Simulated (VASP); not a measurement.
Write the native input for VASP 6.6.1 that does the following.

```yaml
Task: single point
Functional: LDA
Potentials_or_basis: VASP PAW LDA potentials, release 64 (Al, As)
Cutoff: 500 eV
k_mesh: 5 × 5 × 5
Occupations: gaussian, width 0.01 eV
Spin: no spin polarisation
Dipole_correction: no
Further_INCAR_settings: ALGO = Normal; EDIFF = 1e-06; NBANDS = 11
```

The structure of AlAs lies in POSCAR:

```
AlAs
1.0
    0.0000000000      2.8304000000      2.8304000000
    2.8304000000      0.0000000000      2.8304000000
    2.8304000000      2.8304000000      0.0000000000
Al As
1 1
Direct
    0.0000000000      0.0000000000      0.0000000000
    0.7500000000      0.7500000000      0.7500000000
```

One way to write it, as run:

INCAR

```
SYSTEM = AlAs
PREC = Accurate ; ENCUT = 500
EDIFF = 1E-6 ; ISMEAR = 0
SIGMA = 0.01 ; LREAL = .FALSE.
LASPH = .TRUE. ; NELM = 120
ALGO = Normal ; ISIF = 2
LWAVE = .FALSE. ; LCHARG = .TRUE.
GGA = CA ; LELF = .TRUE.
LVHAR = .TRUE. ; NBANDS = 11
GGA_COMPAT = .FALSE.
```

KPOINTS

```
Automatic mesh
0
G
  5 5 5
  0 0 0
```

Potentials or basis: VASP PAW LDA potentials, release 64 (Al, As).

Launch:

```console
$ cat potpaw_LDA.64/Al/POTCAR potpaw_LDA.64/As/POTCAR > POTCAR
$ mpirun -np 1 vasp_std > vasp.out
```

Results of the run:

```yaml
Pressure: -0.8 GPa
Band_gap_on_the_k_mesh: 1.54 eV (least direct gap 1.88 eV)
```

Caveat: an odd mesh through Γ misses points on the zone boundary, where band edges can lie.

It took 5.8 s on 1 thread of AMD EPYC 7R13 Processor (Zen 3), on a shared host, peak memory 0.11 GiB.
